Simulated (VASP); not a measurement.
# VBiO4 (I4_1/a) in VASP: relaxation of the atoms with PBE

Aim: the relaxation of the atoms of VBiO4 with PBE.

Program: VASP 6.6.1. These are calculated values, not measurements. Logs are shortened: lines on timing, memory, paths and dates and some standing lists are left out, and cuts for length are marked.

### 1 The cell of the first run

The structure is tetragonal, space group I4_1/a (No. 88). The conventional cell has a = 5.147 Å, b = 5.147 Å, c = 11.722 Å, α = 90.00°, β = 90.00°, γ = 90.00°. V (site symmetry -4) has 4 O at 1.73 Å within 2.3 Å. Within 3.2 Å of Bi (site symmetry -4) lie 8 O at 2.45 to 2.49 Å. O (site symmetry 1) has 1 V at 1.73 Å within 2.3 Å.

### 2 Relaxation of the atoms, PBE

The input, INCAR:

```
PREC = Accurate ; ENCUT = 520
EDIFF = 1E-6 ; ISMEAR = -1
SIGMA = 0.02 ; LREAL = F
LASPH = T ; NELM = 100
ALGO = Normal ; ISIF = 2
LWAVE = F ; LCHARG = F
GGA = PE ; IBRION = 2
NSW = 80 ; EDIFFG = -0.02
KPAR = 4
```

The input, KPOINTS:

```
Automatic mesh
0
Gamma
  6 6 6
```

The input, POSCAR:

```
VBiO4
1.0
   -2.5735000000      2.5735000000      5.8608000000
    2.5735000000     -2.5735000000      5.8608000000
    2.5735000000      2.5735000000     -5.8608000000
V Bi O
2 2 8
Direct
    0.7500000000      0.2500000000      0.5000000000
    0.0000000000      0.0000000000      0.0000000000
    0.2500000000      0.7500000000      0.5000000000
    0.5000000000      0.5000000000      0.0000000000
    0.0769000000      0.4659000000      0.8860000000
    0.2159000000      0.8299000000      0.8890000000
    0.5799000000      0.1909000000      0.1140000000
    0.9409000000      0.3269000000      0.1110000000
    0.6731000000      0.7841000000      0.6140000000
    0.5341000000      0.4201000000      0.6110000000
    0.1701000000      0.0591000000      0.3860000000
    0.8091000000      0.9231000000      0.3890000000
```

Potentials or basis: VASP PAW PBE potentials, release 64 (V_sv, Bi_d, O).

Launch:

```sh
cat potpaw_PBE.64/V_sv/POTCAR potpaw_PBE.64/Bi_d/POTCAR potpaw_PBE.64/O/POTCAR > POTCAR
mpirun -np 4 vasp_std > vasp.out
```

OUTCAR:

```text
PREC = Accurate
   ENCUT = 520
   EDIFF = 1E-6
   ISMEAR = -1
   LREAL = F
   LASPH = T
   NELM = 100
   ISIF = 2
   GGA = PE
   IBRION = 2
   NSW = 80
   EDIFFG = -0.02

 ion  position               nearest neighbor table
   1  0.750  0.250  0.500-  10 1.73   5 1.73  12 1.73   7 1.73
   2  0.000  0.000  0.000-   6 1.73   9 1.73   8 1.73  11 1.73
   3  0.250  0.750  0.500-   5 2.45  12 2.45   7 2.45  10 2.45   8 2.49  11 2.49   9 2.49   6 2.49
                             4 3.90   4 3.90   4 3.90   4 3.90
   4  0.500  0.500  0.000-   9 2.45   8 2.45  11 2.45   6 2.45  12 2.49   7 2.49   5 2.49  10 2.49
                             3 3.90   3 3.90   3 3.90   3 3.90
   5  0.077  0.466  0.886-   1 1.73   3 2.45   4 2.49
   6  0.216  0.830  0.889-   2 1.73   4 2.45   3 2.49
   7  0.580  0.191  0.114-   1 1.73   3 2.45   4 2.49
   8  0.941  0.327  0.111-   2 1.73   4 2.45   3 2.49
   9  0.673  0.784  0.614-   2 1.73   4 2.45   3 2.49
  10  0.534  0.420  0.611-   1 1.73   3 2.45   4 2.49
  11  0.170  0.059  0.386-   2 1.73   4 2.45   3 2.49
  12  0.809  0.923  0.389-   1 1.73   3 2.45   4 2.49

  LATTYP: Found a body centered tetragonal cell.
 ALAT       =     5.1470000000
 C/A-ratio  =     2.2773654556

  Lattice vectors:

 A1 = (  -2.5735000000,   2.5735000000,   5.8608000000)
 A2 = (   2.5735000000,  -2.5735000000,   5.8608000000)
 A3 = (   2.5735000000,   2.5735000000,  -5.8608000000)

Analysis of symmetry for initial positions (statically):
=====================================================================
 Subroutine PRICEL returns:
 Original cell was already a primitive cell.

 Routine SETGRP: Setting up the symmetry group for a
 body centered tetragonal supercell.

 Subroutine GETGRP returns: Found  8 space group operations
 (whereof  4 operations were pure point group operations)
 out of a pool of 16 trial point group operations.

The static configuration has the point symmetry S_4 .
 The point group associated with its full space group is C_4h.

Analysis of symmetry for dynamics (positions and initial velocities):
=====================================================================
 Subroutine PRICEL returns:
 Original cell was already a primitive cell.

 Routine SETGRP: Setting up the symmetry group for a
 body centered tetragonal supercell.

 Subroutine GETGRP returns: Found  8 space group operations
 (whereof  4 operations were pure point group operations)
 out of a pool of 16 trial point group operations.

The dynamic configuration has the point symmetry S_4 .
 The point group associated with its full space group is C_4h.

 Subroutine INISYM returns: Found  8 space group operations
 (whereof  4 operations are pure point group operations),
 and found     1 'primitive' translations

----------------------------------------------------------------------------------------

                                     Primitive cell

  volume of cell :     155.2620

  direct lattice vectors                    reciprocal lattice vectors
    -2.573500000  2.573500000  5.860800000     0.000000000  0.194287935  0.085312585
     2.573500000 -2.573500000  5.860800000     0.194287935  0.000000000  0.085312585
     2.573500000  2.573500000 -5.860800000     0.194287935  0.194287935  0.000000000

  length of vectors
     6.898897096  6.898897096  6.898897096     0.212193399  0.212193399  0.274764632

  position of ions in fractional coordinates (direct lattice)
     0.750000000  0.250000000  0.500000000
     0.000000000  0.000000000  0.000000000
     0.250000000  0.750000000  0.500000000
     0.500000000  0.500000000  0.000000000
     0.076900000  0.465900000  0.886000000
     0.215900000  0.829900000  0.889000000
     0.579900000  0.190900000  0.114000000
     0.940900000  0.326900000  0.111000000
     0.673100000  0.784100000  0.614000000
     0.534100000  0.420100000  0.611000000
     0.170100000  0.059100000  0.386000000
     0.809100000  0.923100000  0.389000000

  ion indices of the primitive-cell ions
   primitive index   ion index
                 1           1
                 2           2
                 3           3
                 4           4
                 5           5
                 6           6
                 7           7
                 8           8
                 9           9
                10          10
                11          11
                12          12

----------------------------------------------------------------------------------------

 KPOINTS: Automatic mesh

Automatic generation of k-mesh.
 Grid dimensions read from file:
 generate k-points for:    6    6    6

 Generating k-lattice:

  Cartesian coordinates                     Fractional coordinates (reciprocal lattice)
     0.000000000  0.032381322  0.014218764     0.166666667  0.000000000 -0.000000000
     0.032381322  0.000000000  0.014218764     0.000000000  0.166666667 -0.000000000
     0.032381322  0.032381322  0.000000000     0.000000000  0.000000000  0.166666667

  Length of vectors
     0.035365567  0.035365567  0.045794105

  Shift w.r.t. Gamma in fractional coordinates (k-lattice)
     0.000000000  0.000000000  0.000000000

 Subroutine IBZKPT returns following result:
 ===========================================

 Found     36 irreducible k-points:

 Following reciprocal coordinates:
            Coordinates               Weight
  0.000000  0.000000  0.000000      1.000000
  0.166667 -0.000000  0.000000      8.000000
  0.333333 -0.000000  0.000000      8.000000
  0.500000 -0.000000  0.000000      4.000000
  0.166667  0.166667  0.000000      8.000000
  0.333333  0.166667  0.000000      8.000000
[... 16 lines left out ...]
  0.333333 -0.333333  0.166667      4.000000
 -0.166667  0.333333  0.166667      8.000000
 [... further k-points ...]
   k-points           NKPTS =     36   k-points in BZ     NKDIM =     36   number of bands    NBANDS=     62
   number of dos      NEDOS =    301   number of ions     NIONS =     12
   total plane-waves  NPLWV = 157464
   dimension x,y,z NGX =    54 NGY =   54 NGZ =   54
   dimension x,y,z NGXF=   108 NGYF=  108 NGZF=  108
   ions per type =               2   2   8
   NGX,Y,Z   is equivalent  to a cutoff of  13.01, 13.01, 13.01 a.u.
   NGXF,Y,Z  is equivalent  to a cutoff of  26.03, 26.03, 26.03 a.u.
 SYSTEM =  unknown system
   PREC   = accura    normal or accurate (medium, high low for compatibility)
   ISTART =      0    job   : 0-new  1-cont  2-samecut
   ICHARG =      2    charge: 1-file 2-atom 10-const
   ISPIN  =      1    spin polarized calculation?
   LNONCOLLINEAR =      F non collinear calculations
   LSORBIT =      F    spin-orbit coupling
   LASPH  =      T    aspherical Exc in radial PAW
   ENCUT  =  520.0 eV  38.22 Ry    6.18 a.u.  12.83 12.83 12.83*2*pi/ulx,y,z
   NELM   =    100;   NELMIN=  2; NELMDL= -5     # of ELM steps
   EDIFF  = 0.1E-05   stopping-criterion for ELM
   LREAL  =      F    real-space projection
   EDIFFG = -.2E-01   stopping-criterion for IOM
   NSW    =     80    number of steps for IOM
   IBRION =      2    ionic relax: 0-MD 1-quasi-New 2-CG
   NFREE  =      1    steps in history (QN), initial steepest desc. (CG)
   ISIF   =      2    stress and relaxation
   ISYM   =      2    0-nonsym 1-usesym 2-fastsym
   POTIM  = 0.5000    time-step for ionic-motion
   TEBEG  =    0.0;   TEEND  =   0.0 temperature during run
   PSTRESS=    0.0 pullay stress
   NELECT =     104.0000    total number of electrons
   NUPDOWN=      -1.0000    fix difference up-down
   EMIN   =  10.00;   EMAX   =-10.00  energy-range for DOS
   EFERMI =   0.00;   METHOD = LEGACY
   ISMEAR =    -1;   SIGMA  =   0.02  broadening in eV -4-tet -1-fermi 0-gaus
   EFERMI_NEDOS =   21; number of points for ismear=-14 and -15
   IALGO  =     38    algorithm
   IMIX   =      4    mixing-type and parameters
     AMIX     =   0.40;   BMIX     =  1.00
     AMIX_MAG =   1.60;   BMIX_MAG =  1.00
  volume/ion in A,a.u.               =      12.94        87.31
  Fermi-wavevector in a.u.,A,eV,Ry     =   1.432400  2.706843 27.916008  2.051769
  Thomas-Fermi vector in A             =   2.552031
   LORBIT       =      0    0 simple, 1 ext, 2 COOP (PROOUT), +10 PAW based schemes
   GGA     = PE    functional components
   LHFCALC =     F    Hartree Fock is set to
   AEXX    =    0.0000 exact exchange contribution
   IVDW    =     0    specifies the selected vdW correction
   LEPSILON=     F    determine dielectric tensor
   LRPA    =     F    only Hartree local field effects (RPA)
 conjugate gradient relaxation of ions
 non-spin polarized calculation
  energy-cutoff  :      520.00
  volume of cell :      155.26
 maximum number of plane-waves:      4210
 NGX is ok and might be reduce to    54

--------------------------------------- Ionic step        1  -------------------------------------------

 number of electron     104.0000006 magnetization

 Free energy of the ion-electron system (eV)
  ---------------------------------------------------
  ext. energy  EPLUGINS =         0.00000000
  ---------------------------------------------------
  free energy    TOTEN  =       -89.01074627 eV

  energy without entropy =      -89.01074627  energy(sigma->0) =      -89.01074627

------------------------ aborting loop because EDIFF is reached ----------------------------------------

  FORCE on cell =-STRESS in cart. coord.  units (eV):
  Direction    XX          YY          ZZ          XY          YZ          ZX
  --------------------------------------------------------------------------------------
  -------------------------------------------------------------------------------------
  Total        2.9672421      2.9672421      2.4940472     -0.0000005      0.0000000      0.0000000
  in kB       30.6195159     30.6195159     25.7365312     -0.0000055      0.0000000      0.0000000
  external PRESSURE =      28.9918544 kB  Pullay stress =       0.0000000 kB
[... 169 lines left out ...]
  energy  without entropy=      -89.0269396125  energy(sigma->0) =      -89.02693961

--------------------------------------- Ionic step        5  -------------------------------------------

 number of electron     104.0000010 magnetization

 Free energy of the ion-electron system (eV)
  ---------------------------------------------------
  ext. energy  EPLUGINS =         0.00000000
  ---------------------------------------------------
  free energy    TOTEN  =       -89.02710035 eV

  energy without entropy =      -89.02710035  energy(sigma->0) =      -89.02710035

 E-fermi :   4.9956     XC(G=0): -10.8129

 val. band max:        4.5766425571   @ k =  -0.3333   0.3333   0.0000
 cond. band min:       6.7394368960   @ k =  -0.3333   0.3333   0.1667
 fundamental gap:      2.1627943389
 Fermi energy:         4.9956469047

 k-point     1 :       0.0000    0.0000    0.0000
  band No.  band energies     occupation
      1     -59.7042      2.00000
      2     -59.7036      2.00000
      3     -33.6378      2.00000
      4     -33.6378      2.00000
      5     -33.6358      2.00000
      6     -33.6358      2.00000
[... 1549 lines left out ...]
     61       9.0530      0.00000
     62       9.2129      0.00000

 [... further k-points ...]

------------------------ aborting loop because EDIFF is reached ----------------------------------------

  FORCE on cell =-STRESS in cart. coord.  units (eV):
  Direction    XX          YY          ZZ          XY          YZ          ZX
  --------------------------------------------------------------------------------------
  -------------------------------------------------------------------------------------
  Total        1.7490307      1.7490307      1.4632526     -0.0000006     -0.0000000      0.0000000
  in kB       18.0485687     18.0485687     15.0995723     -0.0000060     -0.0000000      0.0000000
  external PRESSURE =      17.0655699 kB  Pullay stress =       0.0000000 kB
[... 27 lines left out ...]
  FREE ENERGIE OF THE ION-ELECTRON SYSTEM (eV)
  ---------------------------------------------------
  free  energy   TOTEN  =       -89.0271003509 eV

  energy  without entropy=      -89.0271003509  energy(sigma->0) =      -89.02710035

 reached required accuracy - stopping structural energy minimisation
```

It took 9.8 min on 4 MPI ranks of Intel Xeon Platinum 8259CL at 2.50GHz (Skylake/Cascade Lake), shared host; peak memory 0.61 GiB.

What came out:

```
Free energy                  : -89.0271 eV
Energy gained by relaxing    : 1.4 meV/atom
Ionic steps                  : 5
Pressure after relaxing      : 1.7 GPa
Largest force after relaxing : 0.020 eV/Å
Band gap on the k mesh       : 2.16 eV (least direct gap 2.24 eV)
```

Forces in eV/Å, atoms in the order of the input:
```
V    0.000  0.000  0.000
V    0.000  0.000  0.000
Bi   0.000  0.000  0.000
Bi   0.000  0.000  0.000
O    0.012 -0.009 -0.013
O    0.009  0.012 -0.013
O   -0.012  0.009 -0.013
O   -0.009 -0.012 -0.013
O   -0.012  0.009  0.013
O   -0.009 -0.012  0.013
O    0.012 -0.009  0.013
O    0.009  0.012  0.013
```

Step by step:
| step | energy change (eV) | largest force (eV/Å) | pressure (GPa) |
| --- | --- | --- | --- |
| 1 | 0.0000 | 0.3945 | 2.90 |
| 2 | -0.0052 | 0.3171 | 0.79 |
| 3 | -0.0162 | 0.0224 | 1.72 |
| 4 | -0.0162 | 0.0241 | 1.72 |
| 5 | -0.0164 | 0.0195 | 1.71 |

Final structure:
```cif
data_structure
_symmetry_space_group_name_H-M 'P 1'
_symmetry_Int_Tables_number 1
_cell_length_a 6.8989
_cell_length_b 6.8989
_cell_length_c 6.8989
_cell_angle_alpha 136.195
_cell_angle_beta 136.195
_cell_angle_gamma 63.679
_cell_volume 155.26
loop_
_atom_site_label
_atom_site_type_symbol
_atom_site_fract_x
_atom_site_fract_y
_atom_site_fract_z
_atom_site_occupancy
V1 V 0.75000 0.25000 0.50000 1
V2 V 0.00000 0.00000 0.00000 1
Bi1 Bi 0.25000 0.75000 0.50000 1
Bi2 Bi 0.50000 0.50000 0.00000 1
O1 O 0.07885 0.46733 0.88858 1
O2 O 0.21733 0.82875 0.88848 1
O3 O 0.57875 0.19027 0.11142 1
O4 O 0.94027 0.32885 0.11152 1
O5 O 0.67115 0.78267 0.61142 1
O6 O 0.53267 0.42125 0.61152 1
O7 O 0.17125 0.05973 0.38858 1
O8 O 0.80973 0.92115 0.38848 1
```

Caveat: spin-orbit coupling is left out, which moves the levels of the heavy elements.
